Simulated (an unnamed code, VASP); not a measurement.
# BeAsPt5: VASP beside the unnamed code

```
CELL_PARAMETERS angstrom
3.81892 0.00000 0.00000
0.00000 3.81892 0.00000
0.00000 0.00000 6.89004
ATOMIC_POSITIONS crystal
Pt 0.00000 0.50000 0.27938
Pt 0.50000 0.00000 0.27938
Pt 0.00000 0.50000 0.72062
Pt 0.50000 0.00000 0.72062
Pt 0.00000 0.00000 0.00000
As 0.00000 0.00000 0.50000
Be 0.50000 0.50000 0.00000
```

Alike in both runs: task single point; functional PBE; k mesh 9 × 9 × 5; no spin polarisation.

```csv
,VASP,unnamed code
version,VASP 6.6.1,unnamed code
potentials or method,"VASP PAW PBE potentials, release 64 (Pt, As, Be)",PAW plane waves
plane-wave cutoff (eV),600,420
occupations,"fermi-dirac, width 0.1 eV",fermi-dirac
valence electrons in the cell,57,107
```

|  | VASP | unnamed code | unnamed code less VASP |
| --- | --- | --- | --- |
| pressure (GPa) | 19.2 | 19.2 | -0.01 |
| traceless stress, the component that is largest in VASP (GPa) | -1.15 | -1.20 | -0.054 |
| rms of the force components (eV/Å) | 0.404 | 0.386 | -0.0186 |

Atom by atom the forces differ by 0.019 eV/Å (rms over components). VASP's potentials hold 57 valence electrons a cell and the unnamed code's 107, so a difference there can come from the potentials and not from the codes.

Neither program's run includes spin-orbit coupling.
